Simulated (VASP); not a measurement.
TePtSe: single point with r2SCAN

The system is TePtSe, a slab with vacuum.

```
Pt Se Te
1.0
     3.88528    0.00000    0.00000
    -1.94264    3.36475    0.00000
     0.00000    0.00000   30.77830
Pt Se Te
1 1 1
Cartesian
  0.0000 2.2432 8.9599
  1.9426 1.1216 10.4173
  1.9426 1.1216 7.6228
```

```json
{"Program": "VASP 6.6.1", "Task": "single point", "Functional": "r2SCAN", "Potentials or basis": "VASP PAW PBE potentials, release 64 (Pt, Se, Te)", "Cutoff": "520 eV", "k mesh": "12 × 12 × 1", "Occupations": "fermi-dirac, width 0.02 eV", "Spin": "no spin polarisation"}
```

```yaml
Largest_force: 0.009 eV/Å
Band_gap_on_the_k_mesh: 0.04 eV (least direct gap 0.44 eV)
```

Forces on the atoms (eV/Å):
```
Pt   0.000  0.000 -0.002
Se   0.000  0.000  0.009
Te   0.000  0.000 -0.007
```

Levels at points of the mesh, in eV from the valence-band top:
```csv
k point,band 7,band 8,band 9,band 10,band 11,band 12,band 13,band 14,band 15,band 16
"(0.00, 0.00, 0.00)",-4.62,-2.78,-1.00,0.00,0.00,0.99,0.99,2.19,3.43,3.86
"(0.50, 0.00, 0.00)",-4.28,-3.55,-2.86,-2.56,-2.14,1.19,1.21,2.72,4.99,5.69
```

Run time: 9.6 min on 1 thread of Intel(R) Xeon(R) 6975P-C (Granite Rapids) (shared host), peak memory 0.66 GiB.

Caveat: the smearing spreads over this small gap; the PAW data sets were made with another functional, which shifts forces and pressure a little; spin-orbit coupling is left out, which moves the levels of the heavy elements.
